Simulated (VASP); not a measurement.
**C: electric field gradients with PBE+D4**

The system is C.

```
C
1.0
     0.00000    1.82081    1.82081
     1.82081    0.00000    1.82081
     1.82081    1.82081    0.00000
C
2
Cartesian
  0.0000 0.0000 0.0000
  0.9104 0.9104 0.9104
```

```
Program                : VASP 6.6.1
Task                   : electric field gradients
Functional             : PBE
Dispersion             : D4
Potentials or basis    : VASP PAW PBE potentials, release 64 (C)
Cutoff                 : 520 eV
k mesh                 : 13 × 13 × 13
Occupations            : fermi-dirac, width 0.05 eV
Spin                   : no spin polarisation
Dipole correction      : no
Further INCAR settings : ALGO = Normal; EDIFF = 1e-08; NBANDS = 11
```

The pressure is -26.9 GPa, the band gap on the k mesh is 4.01 eV, indirect (least direct gap 5.42 eV) and the dispersion energy per atom is -0.202 eV.

Levels at points of the mesh, in eV from the valence-band top:
| k point | band 2 | band 3 | band 4 | band 5 | band 6 | band 7 |
| --- | --- | --- | --- | --- | --- | --- |
| (0.00, 0.00, 0.00) | 0.00 | 0.00 | 0.00 | 5.42 | 5.42 | 5.42 |

It took 12 s on 1 thread of Intel Xeon 6975P-C, with other jobs on the host, peak memory 0.12 GiB.

Caveat: without QUAD_EFG the Cq values of the log hold for a quadrupole moment of 1 mb, not for the nuclei. A k mesh can miss the band edges.
